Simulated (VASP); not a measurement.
Ba2Ni3N2:

```xyz
14
Lattice="7.4325 0.0000 0.0000 0.0000 5.2233 3.5265 0.0000 -5.2233 3.5265" Properties=species:S:1:pos:R:3 pbc="T T T"
Ba    4.3915   -1.7532    3.5374
Ba    3.0410    1.7532    3.5374
Ba    0.6753   -3.4700    3.5374
Ba    6.7572    3.4700    3.5374
Ni    5.5164    0.7990    1.7519
Ni    1.9161   -0.7990    1.7519
Ni    1.8002   -0.7990    5.2784
Ni    5.6323    0.7990    5.2784
Ni    3.7163    0.0000    0.1982
Ni    0.0000    0.0000    3.7247
N     5.3709   -4.4507    3.5003
N     2.0616    4.4507    3.5003
N     1.6546   -0.7726    3.5003
N     5.7779    0.7726    3.5003
```

- Program: VASP 6.6.1
- Task: relaxation of cell and atoms
- Functional: PBEsol
- Potentials or basis: VASP PAW PBE potentials, release 64 (Ba_sv, Ni, N)
- Cutoff: 600 eV
- k mesh: 6 × 6 × 6
- Occupations: methfessel-paxton, width 0.1 eV
- Spin: no spin polarisation

At the start: pressure -2.2 GPa; volume 19.56 Å³/atom.

Task: Where does the relaxation end?

Result: Over 29 steps the energy falls by 3.9 meV/atom and the volume is 19.02 Å³/atom (-2.8 %); space group Aea2 (No. 41, to 0.1 Å) before and after.

Step by step:
```tsv
step	energy change (eV)	largest force (eV/Å)	pressure (GPa)	volume (Å³)
1	0.0000	0.0667	-2.24	273.81
2	-0.0205	0.1835	1.68	263.11
3	-0.0450	0.0782	-0.04	267.58
4	-0.0514	0.0788	-0.06	266.66
5	-0.0517	0.0824	-0.01	266.38
6	-0.0526	0.0500	0.03	266.14
7	-0.0526	0.0455	0.00	266.16
8	-0.0527	0.0504	0.02	266.06
9	-0.0528	0.0219	0.02	266.10
10	-0.0530	0.0177	0.02	266.17
11	-0.0531	0.0165	-0.09	266.38
12	-0.0532	0.0171	-0.10	266.32
13	-0.0533	0.0185	0.00	266.12
14	-0.0534	0.0168	0.00	266.10
15	-0.0535	0.0142	-0.03	266.04
16	-0.0534	0.0320	0.01	265.91
17	-0.0535	0.0198	0.00	266.00
18	-0.0536	0.0149	0.03	265.98
19	-0.0537	0.0156	0.01	265.93
20	-0.0536	0.0503	0.08	265.83
21	-0.0537	0.0226	0.06	265.91
22	-0.0538	0.0170	0.05	265.95
23	-0.0538	0.0242	-0.02	266.09
24	-0.0538	0.0207	0.01	266.06
25	-0.0539	0.0181	-0.01	266.10
26	-0.0540	0.0100	-0.02	266.22
27	-0.0538	0.0146	-0.13	266.45
28	-0.0540	0.0101	-0.12	266.31
29	-0.0540	0.0094	-0.06	266.28
```

Final structure:
```
Ba Ni N
1.0
     7.34059    0.00000    0.00000
     0.00000    5.16818    3.50943
     0.00000   -5.16818    3.50943
Ba Ni N
4 6 4
Direct
  0.59252 0.33488 0.66889
  0.40748 0.66889 0.33488
  0.09252 0.16889 0.83488
  0.90748 0.83488 0.16889
  0.74245 0.32593 0.17095
  0.25755 0.17095 0.32593
  0.24245 0.67095 0.82593
  0.75755 0.82593 0.67095
  0.50000 0.02720 0.02720
  0.00000 0.52720 0.52720
  0.72323 0.07193 0.92071
  0.27677 0.92071 0.07193
  0.22323 0.42071 0.57193
  0.77677 0.57193 0.42071
```

Caveat: the PAW data sets were made with another functional, which shifts forces and pressure a little; the run has no spin polarisation.

Run time: the PBEsol cell relaxation behind this (14 atoms in its input) took 83 min on 8 MPI ranks of Intel Xeon Platinum 8488C (Sapphire Rapids). The command was `mpirun -np 8 vasp_std > vasp.out`. The host was shared with other jobs.
